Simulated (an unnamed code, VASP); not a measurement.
**ScGaSe: VASP beside the unnamed code**

```
CELL_PARAMETERS angstrom
4.09178 0.00000 0.00000
0.00000 4.09178 0.00000
0.00000 0.00000 4.99954
ATOMIC_POSITIONS crystal
Sc 0.50000 0.50000 0.00000
Ga 0.00000 0.00000 0.00000
Se 0.50000 0.50000 0.50000
```

Alike in both runs: functional PBE; k mesh 6 × 6 × 4; occupations gaussian, width 0.1 eV; no spin polarisation.

The unnamed code relaxed the structure, and its values are those at the end. VASP's run is a single point on that final structure, the one shown.

|  | VASP | unnamed code |
| --- | --- | --- |
| version | VASP 6.6.1 | unnamed code |
| potentials or method | VASP PAW PBE potentials, release 64 (Sc_sv, Ga_d, Se) | scalar-relativistic, plane waves, PAW |
| plane-wave cutoff (eV) | 520 | 420 |
| valence electrons in the cell | 30 | 40 |

The unnamed code gave:

```
gap on the k mesh at the Fermi level (eV) : none
pressure (GPa)                            : 0.2
```

Problem. Which values does VASP return?

Solution. gap on the k mesh at the Fermi level (eV): none; pressure (GPa): 0.3.

A gap of «none» marks a metal or a gap that the smearing closes. VASP's potentials hold 30 valence electrons a cell and the unnamed code's 40, so a difference there can come from the potentials and not from the codes.

Cost of the runs:

|  | VASP | unnamed code |
| --- | --- | --- |
| wall time | not given | 108 s |
| run on | 1 core | 1 thread |
| processor | AMD EPYC 7R13 (Zen 3) | Intel Xeon at 2.5 GHz (Skylake/Cascade Lake) |
| launch command | `mpirun -np 1 vasp_std > vasp.out` | `dft run input.yaml --threads 1 --pin off --max-ram 2560MiB --backend cpu --events-out ev --progress --plain --runs-dir out` |

Each run was timed once on a host shared with other jobs, which can slow it. The unnamed code's time covers its whole relaxation, of 12 steps. The unnamed code was a development build.
